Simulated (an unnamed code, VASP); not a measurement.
## Zr: VASP beside the unnamed code

```
Zr
1.0
     3.14358    0.00000    0.00000
    -1.57179    2.72242    0.00000
     0.00000    0.00000   13.30080
Zr
2
Direct
  0.83333 0.16667 0.41351
  0.16667 0.83333 0.58649
```

Alike in both runs: task single point; functional LDA; k mesh 15 × 15 × 1; occupations fermi-dirac, width 0.1 eV; no spin polarisation.

```csv
,VASP,unnamed code
version,VASP 6.6.1,unnamed code
potentials or method,"VASP PAW LDA potentials, release 64 (Zr_sv), cutoff 520 eV","all-electron LAPW, scalar-relativistic"
```

The unnamed code gave:

```
rms of the force components (eV/Å) : 0.003
```

Q: Estimate VASP's values.

A: rms of the force components (eV/Å): 0.006.

LDA's correlation is that of Perdew and Zunger in VASP and of Perdew and Wang (1992) in the unnamed code. Atom by atom the forces differ by 0.009 eV/Å (rms over components). The unnamed code ran all-electron here, and VASP with PAW potentials. The unnamed code's warnings: vacuum density over bound.

Time and hardware:

- unnamed code: 23 s of wall time on 1 thread of an Arm Neoverse V2, started by `dft run input.yaml --threads 1 --pin off --max-ram 3584MiB --backend cpu --events-out ev --progress --plain --runs-dir out`.

Each run was timed once on a host shared with other jobs, which can slow it. A run may also have computed things that aren't shown. The unnamed code was a development build.
